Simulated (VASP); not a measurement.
Set up this calculation in VASP 6.6.1, as the native input.

```yaml
Task: relaxation of cell and atoms
Functional: PBE
Potentials_or_basis: VASP PAW PBE potentials, release 64 (Hf_pv, B, W_sv)
Cutoff: 600 eV
k_mesh: 6 × 6 × 6
Occupations: gaussian, width 0.1 eV
Spin: no spin polarisation
Dipole_correction: no
Further_INCAR_settings: ALGO = Fast; EDIFF = 1e-07; IBRION = 2; EDIFFG = -0.04; NSW = 90; ISIF = 3
```

The structure of HfB2W3 lies in POSCAR:

```
HfB2W3
1.0
    5.4960105800      0.0000000000      0.0000000000
   -2.7480052900      4.7596847900      0.0000000000
    0.0000000000      0.0000000000      3.1483659800
Hf B W
1 2 3
Direct
    0.0000000000      0.0000000000      0.0000000000
    0.3333333300      0.6666666700      0.0000000000
    0.6666666700      0.3333333300      0.0000000000
    0.5000000000      0.0000000000      0.5000000000
    0.5000000000      0.5000000000      0.5000000000
    0.0000000000      0.5000000000      0.5000000000
```

The cell was generated, and may not be a known phase.

The input as run:

INCAR

```
ALGO = Fast
EDIFF = 1E-7
EDIFFG = -0.04
ENCUT = 600
GGA = PE
IBRION = 2
ISIF = 3
ISMEAR = 0
LASPH = T
LCHARG = F
LREAL = F
LWAVE = F
NELM = 100
NSW = 90
PREC = Accurate
SIGMA = 0.1
```

KPOINTS

```
k-points
0
Gamma
  6 6 6
```

Potentials or basis: VASP PAW PBE potentials, release 64 (Hf_pv, B, W_sv).

Launch:

```console
$ cat potpaw_PBE.64/Hf_pv/POTCAR potpaw_PBE.64/B/POTCAR potpaw_PBE.64/W_sv/POTCAR > POTCAR
$ mpirun -np 1 vasp_std > vasp.out
```

Results of the run:

| Quantity | Value |
| --- | --- |
| Relaxed volume | 14.19 Å³/atom |
| Relaxed cell | a = 5.394 Å, b = 5.394 Å, c = 3.378 Å, α = 90.00°, β = 90.00°, γ = 120.00° |
| Space group after relaxing (to 0.1 Å) | P6/mmm (No. 191) |
| Energy gained by relaxing | 45.8 meV/atom |
| Ionic steps | 8 |
| Pressure after relaxing | 0.0 GPa |
| Band gap on the k mesh | zero (bands 29 and 30 overlap by 1.18 eV) |

Caveat: spin-orbit coupling is left out, which moves the levels of the heavy elements.

Run time: 21 min on 1 thread of Oxide Virtual Turin-like Processor, with other jobs on the host, peak memory 0.28 GiB.
